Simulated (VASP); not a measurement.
Write the native input for VASP 6.6.1 that does the following.

```yaml
Task: single point
Functional: PBEsol
Potentials_or_basis: VASP PAW PBE potentials, release 64 (Li_sv)
Cutoff: 750 eV
k_mesh: 8 × 8 × 3
Occupations: fermi-dirac, width 0.1 eV
Spin: no spin polarisation
Dipole_correction: no
Further_INCAR_settings: ALGO = Normal; EDIFF = 1e-06; NBANDS = 14
```

The structure of Li lies in POSCAR:

```
Li
1.0
    3.0833087813     -0.0000029333      0.0000000000
   -1.5416518504      2.6702251990      0.0000000000
    0.0000000000      0.0000000000      9.8156774578
Li
4
Direct
    0.0000000000      0.0000000000      0.0000000000
    0.3333333333      0.6666666667      0.2500000000
    0.0000000000      0.0000000000      0.5000000000
    0.6666666667      0.3333333333      0.7500000000
```

This isn't the form of Li at room conditions, which is bcc.

These files were run (other wordings do the same):

INCAR

```
PREC = Accurate
ENCUT = 750
EDIFF = 1E-6
ISMEAR = -1
SIGMA = 0.1
LREAL = F
LASPH = T
NELM = 120
ALGO = Normal
ISIF = 2
LWAVE = F
LCHARG = T
GGA = PS
LELF = T
LVHAR = T
NBANDS = 14
GGA_COMPAT = F
```

KPOINTS

```
Automatic mesh
0
Gamma
  8 8 3
```

Potentials or basis: VASP PAW PBE potentials, release 64 (Li_sv).

Run with:

```console
$ cat potpaw_PBE.64/Li_sv/POTCAR > POTCAR
$ mpirun -np 1 vasp_std > vasp.out
```

It gave:

| Property | Result |
| --- | --- |
| Pressure | -0.1 GPa |
| Band gap on the k mesh | zero (bands 6 and 7 overlap by 3.67 eV) |

Caveat: the PAW data sets were made with another functional, which shifts forces and pressure a little.

It took 42 s on 1 thread of AMD EPYC (Zen 3), on a shared host, peak memory 0.21 GiB.
